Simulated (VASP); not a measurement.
Here is a VASP 6.6.1 calculation.

Contents of POSCAR:

```
AlAs
1.0
    0.0000000000      2.8304000000      2.8304000000
    2.8304000000      0.0000000000      2.8304000000
    2.8304000000      2.8304000000      0.0000000000
As Al
1 1
Direct
    0.7500000000      0.7500000000      0.7500000000
    0.0000000000      0.0000000000      0.0000000000
```

File INCAR.step1:

```
PREC = Accurate
ENCUT = 400
EDIFF = 1E-5
ISMEAR = -1
SIGMA = 0.05
LREAL = False
LASPH = True
NELM = 120
ALGO = Normal
ISIF = 2
LWAVE = True
NBANDS = 11
GGA = PE
GGA_COMPAT = False
```

INCAR.step2

```
PREC = Accurate
ENCUT = 400
EDIFF = 1E-6
ISMEAR = -1
SIGMA = 0.05
LREAL = False
LASPH = True
NELM = 120
ALGO = Normal
ISIF = 2
LWAVE = False
LCHARG = True
GGA = PE
LHFCALC = True
AEXX = 1.0
ALDAC = 0.0
AGGAC = 0.0
PRECFOCK = Normal
LELF = True
LVHAR = True
NBANDS = 11
ISTART = 1
GGA_COMPAT = False
```

Contents of KPOINTS:

```
Automatic mesh
0
Gamma
  4 4 4
```

Potentials or basis: VASP PAW PBE potentials, release 64 (As, Al).

Run with:

```sh
$ cat potpaw_PBE.64/As/POTCAR potpaw_PBE.64/Al/POTCAR > POTCAR
$ cp INCAR.step1 INCAR
$ mpirun -np 1 vasp_std > vasp.out
$ cp INCAR.step2 INCAR
$ mpirun -np 1 vasp_std > vasp.out
```

(1) What does it give for the pressure?

(2) Estimate the band gap on the k mesh.

Results:

(1) 3.0 GPa.

(2) 7.37 eV, indirect (the least direct gap lies 3.1 meV higher).

Caveat: the k points lie up to 0.48 Å⁻¹ apart; the PAW data sets were made with another functional, which shifts forces and pressure a little.

Cost: the HF single point behind this (2 atoms in its input) took 1.7 min of wall time on one MPI rank of Intel Xeon Platinum 8375C (Ice Lake). The host was shared with other jobs.
